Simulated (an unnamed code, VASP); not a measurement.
MgCdSeS2: VASP beside the unnamed code

```
CELL_PARAMETERS angstrom
-2.53081 3.04173 4.75893
2.53081 -3.04173 4.75893
2.53081 3.04173 -4.75893
ATOMIC_POSITIONS crystal
Mg 0.00000 0.50000 0.50000
Cd 0.50000 0.50000 0.00000
Se 0.00000 0.00000 0.00000
S 0.74430 0.74430 0.00000
S 0.25570 0.25570 0.00000
```

Alike in both runs: functional PBE; k mesh 10 × 10 × 10; occupations gaussian, width 0.1 eV; no spin polarisation.

The unnamed code relaxed the structure, and its values are those at the end. VASP's run is a single point on that final structure, the one shown.

|  | VASP | unnamed code |
| --- | --- | --- |
| version | VASP 6.6.1 | unnamed code |
| potentials or method | VASP PAW PBE potentials, release 64 (Mg, Cd, Se, S) | scalar-relativistic, plane waves, PAW |
| plane-wave cutoff (eV) | 520 | 420 |
| valence electrons in the cell | 32 | 58 |

|  | VASP | unnamed code | unnamed code less VASP |
| --- | --- | --- | --- |
| gap on the k mesh at the Fermi level (eV) | none | none | - |
| pressure (GPa) | 0.1 | 0.0 | -0.09 |
| rms of the force components (eV/Å) | 0.033 | 0.000 | -0.0325 |

A gap of «none» marks a metal or a gap that the smearing closes. With one functional, cell and mesh, what is left measures potentials, basis and numerics. VASP's potentials hold 32 valence electrons a cell and the unnamed code's 58, so a difference there can come from the potentials and not from the codes.

Cost of the runs:

|  | VASP | unnamed code |
| --- | --- | --- |
| wall time | not given | 52 s |
| run on | 1 core | 1 thread |
| processor | Intel Xeon 6975P-C (Granite Rapids) | AMD EPYC 9R45 (Zen 5) |
| launch command | `mpirun -np 1 vasp_std > vasp.out` | `dft run input.yaml --threads 1 --pin off --max-ram 2560MiB --backend cpu --events-out ev --progress --plain --runs-dir out` |

Each run was timed once on a shared host, so it is rough. The unnamed code's time covers its whole relaxation, of 4 steps. The unnamed code was a development build.
